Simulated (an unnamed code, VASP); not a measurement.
## Cd in VASP and in the unnamed code

```
Cd
1.0
     2.96254    0.00000    0.00000
    -1.48127    2.56563    0.00000
     0.00000    0.00000    5.79249
Cd
2
Direct
  0.33333 0.66667 0.25000
  0.66667 0.33333 0.75000
```

Alike in both runs: functional r2SCAN; k mesh 18 × 18 × 8; occupations gaussian, width 0.1 eV; no spin polarisation.

The unnamed code relaxed the structure, and its values are those at the end. VASP's run is a single point on that final structure, the one shown.

|  | VASP | unnamed code |
| --- | --- | --- |
| version | VASP 6.6.1 | unnamed code |
| potentials or method | VASP PAW PBE potentials, release 64 (Cd) | scalar-relativistic, plane waves, PAW |
| plane-wave cutoff (eV) | 520 | 500 |
| valence electrons in the cell | 24 | 40 |

VASP gave:

* gap on the k mesh at the Fermi level (eV): none
* pressure (GPa): 0.4

Q: Which values does the unnamed code return?

A: gap on the k mesh at the Fermi level (eV): none; pressure (GPa): 0.0.

VASP's potentials were made for PBE, not for r2SCAN. A gap of «none» marks a metal or a gap that the smearing closes. VASP's potentials hold 24 valence electrons a cell and the unnamed code's 40, so a difference there can come from the potentials and not from the codes.

How long it took:

- unnamed code: 5.8 min of wall time on 1 thread of an Intel Xeon at 2.5 GHz (Skylake/Cascade Lake), started by `dft run input.yaml --threads 1 --pin off --max-ram 2560MiB --backend cpu --events-out ev --progress --plain --runs-dir out`.

Each time is that of a single run on a host shared with other jobs, which can slow it. The unnamed code's time covers its whole relaxation, of 10 steps. The unnamed code was a development build. These times show the scale of the cost.
